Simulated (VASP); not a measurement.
# NbN (I4/mmm) in VASP: further runs

The runs below take NbN through single point, with LDA.

Everything below comes from runs of VASP 6.6.1. Logs are shortened: lines on timing, memory, paths and dates and some standing lists are left out, and cuts for length are marked.

## Step 1: The cell of the first run

It takes space group I4/mmm (No. 139, tetragonal). The conventional cell has a = 3.010 Å, b = 3.010 Å, c = 4.389 Å, α = 90.00°, β = 90.00°, γ = 90.00°. Nb (site symmetry 4/mmm) has 6 N at 2.13 to 2.19 Å within 2.8 Å. N (site symmetry 4/mmm) has 6 Nb at 2.13 to 2.19 Å within 2.8 Å.

## Step 2: Single point, LDA (equal xx and yy strain of -3 %)

INCAR reads:

```
SYSTEM = NbN
PREC = Accurate
ENCUT = 600
EDIFF = 1E-6
ISMEAR = -1
SIGMA = 0.08
LREAL = .FALSE.
LASPH = .TRUE.
NELM = 120
ALGO = Normal
ISIF = 2
LWAVE = .FALSE.
LCHARG = .FALSE.
NBANDS = 16
GGA_COMPAT = .FALSE.
```

KPOINTS reads:

```
Automatic mesh
0
G
  13 13 13
  0 0 0
```

POSCAR reads:

```
NbN
1.0
    0.0000000000      2.1286650000      2.1945000000
    2.1286650000      0.0000000000      2.1945000000
    2.1286650000      2.1286650000      0.0000000000
Nb N
1 1
Direct
    0.5000000000      0.5000000000      0.5000000000
    0.0000000000      0.0000000000      0.0000000000
```

Potentials or basis: VASP PAW LDA potentials, release 64 (Nb_sv, N).

The run is started by

```
> cat potpaw_LDA.64/Nb_sv/POTCAR potpaw_LDA.64/N/POTCAR > POTCAR
> mpirun -np 1 vasp_std > vasp.out
```

OUTCAR:

```text
SYSTEM = NbN
   PREC = Accurate
   ENCUT = 600
   EDIFF = 1E-6
   ISMEAR = -1
   LREAL = .FALSE.
   LASPH = .TRUE.
   NELM = 120
   ISIF = 2

 ion  position               nearest neighbor table
   1  0.500  0.500  0.500-   2 2.13   2 2.13   2 2.13   2 2.13   2 2.19   2 2.19
   2  0.000  0.000  0.000-   1 2.13   1 2.13   1 2.13   1 2.13   1 2.19   1 2.19

  LATTYP: Found a body centered tetragonal cell.
 ALAT       =     3.0103869127
 C/A-ratio  =     1.4579521262

  Lattice vectors:

 A1 = (  -2.1286650000,   0.0000000000,   2.1945000000)
 A2 = (   2.1286650000,   0.0000000000,   2.1945000000)
 A3 = (   0.0000000000,   2.1286650000,  -2.1945000000)

Analysis of symmetry for initial positions (statically):
=====================================================================
 Subroutine PRICEL returns:
 Original cell was already a primitive cell.

 Routine SETGRP: Setting up the symmetry group for a
 body centered tetragonal supercell.

 Subroutine GETGRP returns: Found 16 space group operations
 (whereof 16 operations were pure point group operations)
 out of a pool of 16 trial point group operations.

The static configuration has the point symmetry D_4h.

Analysis of symmetry for dynamics (positions and initial velocities):
=====================================================================
 Subroutine PRICEL returns:
 Original cell was already a primitive cell.

 Routine SETGRP: Setting up the symmetry group for a
 body centered tetragonal supercell.

 Subroutine GETGRP returns: Found 16 space group operations
 (whereof 16 operations were pure point group operations)
 out of a pool of 16 trial point group operations.

The dynamic configuration has the point symmetry D_4h.

 Subroutine INISYM returns: Found 16 space group operations
 (whereof 16 operations are pure point group operations),
 and found     1 'primitive' translations

----------------------------------------------------------------------------------------

                                     Primitive cell

  volume of cell :      19.8875

  direct lattice vectors                    reciprocal lattice vectors
     0.000000000  2.128665000  2.194500000    -0.234889003  0.234889003  0.227842333
     2.128665000  0.000000000  2.194500000     0.234889003 -0.234889003  0.227842333
     2.128665000  2.128665000  0.000000000     0.234889003  0.234889003 -0.227842333

  length of vectors
     3.057293727  3.057293727  3.010386913     0.402812384  0.402812384  0.402812384

  position of ions in fractional coordinates (direct lattice)
     0.500000000  0.500000000  0.500000000
[... 79 lines left out ...]
   LREAL  =      F    real-space projection
   EDIFFG = 0.1E-04   stopping-criterion for IOM
   NSW    =      0    number of steps for IOM
   IBRION =     -1    ionic relax: 0-MD 1-quasi-New 2-CG
   NFREE  =      0    steps in history (QN), initial steepest desc. (CG)
   ISIF   =      2    stress and relaxation
   ISYM   =      2    0-nonsym 1-usesym 2-fastsym
   POTIM  = 0.5000    time-step for ionic-motion
   TEBEG  =    0.0;   TEEND  =   0.0 temperature during run
   PSTRESS=    0.0 pullay stress
   NELECT =      18.0000    total number of electrons
   NUPDOWN=      -1.0000    fix difference up-down
   EMIN   =  10.00;   EMAX   =-10.00  energy-range for DOS
   EFERMI =   0.00;   METHOD = LEGACY
   ISMEAR =    -1;   SIGMA  =   0.08  broadening in eV -4-tet -1-fermi 0-gaus
   EFERMI_NEDOS =   21; number of points for ismear=-14 and -15
   IALGO  =     38    algorithm
   IMIX   =      4    mixing-type and parameters
     AMIX     =   0.40;   BMIX     =  1.00
     AMIX_MAG =   1.60;   BMIX_MAG =  1.00
  volume/ion in A,a.u.               =       9.94        67.10
  Fermi-wavevector in a.u.,A,eV,Ry     =   1.583576  2.992525 34.119508  2.507713
  Thomas-Fermi vector in A             =   2.683326
   LORBIT       =      0    0 simple, 1 ext, 2 COOP (PROOUT), +10 PAW based schemes
   GGA     = CA    functional components
   LHFCALC =     F    Hartree Fock is set to
   AEXX    =    0.0000 exact exchange contribution
   IVDW    =     0    specifies the selected vdW correction
   LEPSILON=     F    determine dielectric tensor
   LRPA    =     F    only Hartree local field effects (RPA)
 non-spin polarized calculation
  energy-cutoff  :      600.00
  volume of cell :       19.89
 maximum number of plane-waves:       675
   NGX = 13   NGY = 13   NGZ = 13

 number of electron      17.9999999 magnetization

 Free energy of the ion-electron system (eV)
  ---------------------------------------------------
  ext. energy  EPLUGINS =         0.00000000
  ---------------------------------------------------
  free energy    TOTEN  =       -22.79268470 eV

  energy without entropy =      -22.77453218  energy(sigma->0) =      -22.78360844

 E-fermi :  14.8515     XC(G=0): -13.9900

 val. band max:       14.8463392611   @ k =   0.3077   0.1538   0.0769
 cond. band min:      14.8548889267   @ k =  -0.3077   0.2308   0.4615
 fundamental gap:      0.0085496655
 Fermi energy:        14.8515270299

 k-point     1 :       0.0000    0.0000    0.0000
  band No.  band energies     occupation
      1     -41.1925      2.00000
      2     -16.9359      2.00000
      3     -16.9359      2.00000
      4     -16.9301      2.00000
      5      -2.9589      2.00000
      6      11.2238      2.00000
[... 433 lines left out ...]
      3     -17.2145      2.00000
      4     -17.0960      2.00000
      5      -0.7411      2.00000
      6       6.1988      2.00000
[... 8 lines left out ...]
     15      27.5945      0.00000
     16      28.8773      0.00000

 [... further k-points ...]

------------------------ aborting loop because EDIFF is reached ----------------------------------------

  FORCE on cell =-STRESS in cart. coord.  units (eV):
  Direction    XX          YY          ZZ          XY          YZ          ZX
  --------------------------------------------------------------------------------------
  -------------------------------------------------------------------------------------
  Total        2.8259835      2.8259835      0.0152051      0.0000000      0.0000000     -0.0000000
  in kB      227.6669455    227.6669455      1.2249548      0.0000000      0.0000000     -0.0000000
  external PRESSURE =     152.1862820 kB  Pullay stress =       0.0000000 kB

 VOLUME and BASIS-vectors are now :
 -----------------------------------------------------------------------------
  energy-cutoff  :      600.00
  volume of cell :       19.89
      direct lattice vectors                 reciprocal lattice vectors
     0.000000000  2.128665000  2.194500000    -0.234889003  0.234889003  0.227842333
     2.128665000  0.000000000  2.194500000     0.234889003 -0.234889003  0.227842333
     2.128665000  2.128665000  0.000000000     0.234889003  0.234889003 -0.227842333

 POSITION                                       TOTAL-FORCE (eV/Angst)
 -----------------------------------------------------------------------------------
      2.12866      2.12866      2.19450        -0.000000      0.000000      0.000000
      0.00000      0.00000      0.00000         0.000000     -0.000000      0.000000
 -----------------------------------------------------------------------------------
    total drift:                                0.000000     -0.000000      0.000000

  FREE ENERGIE OF THE ION-ELECTRON SYSTEM (eV)
  ---------------------------------------------------
  free  energy   TOTEN  =       -22.7926846980 eV

  energy  without entropy=      -22.7745321751  energy(sigma->0) =      -22.78360844
```

Wall time 81 s (1 thread of Intel Xeon 8259CL, shared host); peak memory 0.19 GiB.

What came out:

```
Free energy            : -22.7927 eV
Pressure               : 15.2 GPa
Band gap on the k mesh : zero (bands 9 and 10 overlap by 3.57 eV)
```

Stress tensor (GPa, compression positive):
```
22.77  0.00  0.00
 0.00 22.77  0.00
 0.00  0.00  0.12
```

Caveat: the cell differs from its parent crystal (equal xx and yy strain of -3 %); the cell stands under pressure.

## Step 3: Single point, LDA (zz strain of -2 %)

INCAR reads:

```
PREC     = Accurate       # precision mode
ENCUT    = 600            # plane-wave cutoff, eV
EDIFF    = 1E-6           # SCF threshold, eV
ISMEAR   = -1             # smearing method
SIGMA    = 0.08           # smearing width, eV
LREAL    = F              # projectors in reciprocal space
LASPH    = T              # aspherical terms in the spheres
NELM     = 120            # most SCF steps
ALGO     = Normal         # electronic algorithm
ISIF     = 2              # what is computed and relaxed
LWAVE    = F              # write WAVECAR
LCHARG   = F              # write CHGCAR
NBANDS   = 16             # bands
GGA_COMPAT= F
```

KPOINTS reads:

```
regular mesh
0
Gamma
  13 13 13
```

POSCAR reads:

```
NbN
1.0
    0.0000000000      2.1945000000      2.1506100000
    2.1945000000      0.0000000000      2.1506100000
    2.1945000000      2.1945000000      0.0000000000
Nb N
1 1
Direct
    0.5000000000      0.5000000000      0.5000000000
    0.0000000000      0.0000000000      0.0000000000
```

Potentials or basis: VASP PAW LDA potentials, release 64 (Nb_sv, N).

The run is started by

```
> cat potpaw_LDA.64/Nb_sv/POTCAR potpaw_LDA.64/N/POTCAR > POTCAR
> mpirun -np 1 vasp_std > vasp.out
```

OUTCAR:

```text
PREC = Accurate
   ENCUT = 600
   EDIFF = 1E-6
   ISMEAR = -1
   LREAL = F
   LASPH = T
   NELM = 120
   ISIF = 2

 ion  position               nearest neighbor table
   1  0.500  0.500  0.500-   2 2.15   2 2.15   2 2.19   2 2.19   2 2.19   2 2.19
   2  0.000  0.000  0.000-   1 2.15   1 2.15   1 2.19   1 2.19   1 2.19   1 2.19

  LATTYP: Found a body centered tetragonal cell.
 ALAT       =     3.1034916626
 C/A-ratio  =     1.3859292911

  Lattice vectors:

[... 644 lines left out ...]

  FORCE on cell =-STRESS in cart. coord.  units (eV):
  Direction    XX          YY          ZZ          XY          YZ          ZX
  --------------------------------------------------------------------------------------
  -------------------------------------------------------------------------------------
  Total       -0.6746815     -0.6746815      1.1093957      0.0000000     -0.0000000      0.0000000
  in kB      -52.1851071    -52.1851071     85.8092715      0.0000000     -0.0000000      0.0000000
  external PRESSURE =      -6.1869809 kB  Pullay stress =       0.0000000 kB

 VOLUME and BASIS-vectors are now :
 -----------------------------------------------------------------------------
  energy-cutoff  :      600.00
  volume of cell :       20.71
      direct lattice vectors                 reciprocal lattice vectors
     0.000000000  2.194500000  2.150610000    -0.227842333  0.227842333  0.232492177
     2.194500000  0.000000000  2.150610000     0.227842333 -0.227842333  0.232492177
     2.194500000  2.194500000  0.000000000     0.227842333  0.227842333 -0.232492177

 POSITION                                       TOTAL-FORCE (eV/Angst)
 -----------------------------------------------------------------------------------
      2.19450      2.19450      2.15061         0.000000     -0.000000      0.000000
      0.00000      0.00000      0.00000        -0.000000      0.000000      0.000000
 -----------------------------------------------------------------------------------
    total drift:                                0.000000      0.000000      0.000000

  FREE ENERGIE OF THE ION-ELECTRON SYSTEM (eV)
  ---------------------------------------------------
  free  energy   TOTEN  =       -22.8449403818 eV

  energy  without entropy=      -22.8270700209  energy(sigma->0) =      -22.83600520
```

OSZICAR:

```text
N       E                     dE             d eps       ncg     rms          rms(c)
DAV:   1     0.170744339933E+03    0.17074E+03   -0.10936E+04  6272   0.134E+03
DAV:   2    -0.156374011077E+02   -0.18638E+03   -0.17750E+03  7416   0.438E+02
DAV:   3    -0.261255987398E+02   -0.10488E+02   -0.10241E+02 11616   0.874E+01
DAV:   4    -0.262720228373E+02   -0.14642E+00   -0.14614E+00  7224   0.874E+00
DAV:   5    -0.262766281973E+02   -0.46054E-02   -0.46043E-02  9544   0.162E+00    0.130E+01
DAV:   6    -0.230512007775E+02    0.32254E+01   -0.91207E+00  9800   0.324E+01    0.480E+00
DAV:   7    -0.228736786463E+02    0.17752E+00   -0.60495E-01  8624   0.794E+00    0.283E+00
DAV:   8    -0.228501472572E+02    0.23531E-01   -0.16657E-01 10016   0.397E+00    0.970E-01
DAV:   9    -0.228452773869E+02    0.48699E-02   -0.23397E-02  9216   0.176E+00    0.433E-01
DAV:  10    -0.228450034442E+02    0.27394E-03   -0.19087E-03  8736   0.501E-01    0.993E-02
DAV:  11    -0.228449419608E+02    0.61483E-04   -0.14554E-04  8104   0.123E-01    0.307E-02
DAV:  12    -0.228449404876E+02    0.14732E-05   -0.88797E-06  8152   0.281E-02    0.594E-03
DAV:  13    -0.228449403818E+02    0.10585E-06   -0.89934E-07  5864   0.129E-02
   1 F= -.22844940E+02 E0= -.22836005E+02  d E =-.178704E-01
```

Wall time 2.9 min (1 thread of Intel Xeon 8259CL, shared host); peak memory 0.2 GiB.

What came out:

* Free energy: -22.8449 eV
* Pressure: -0.6 GPa
* Band gap on the k mesh: zero (bands 9 and 10 overlap by 3.58 eV)

Caveat: the cell differs from its parent crystal (zz strain of -2 %).

(Part 1 of 2 ends here.)
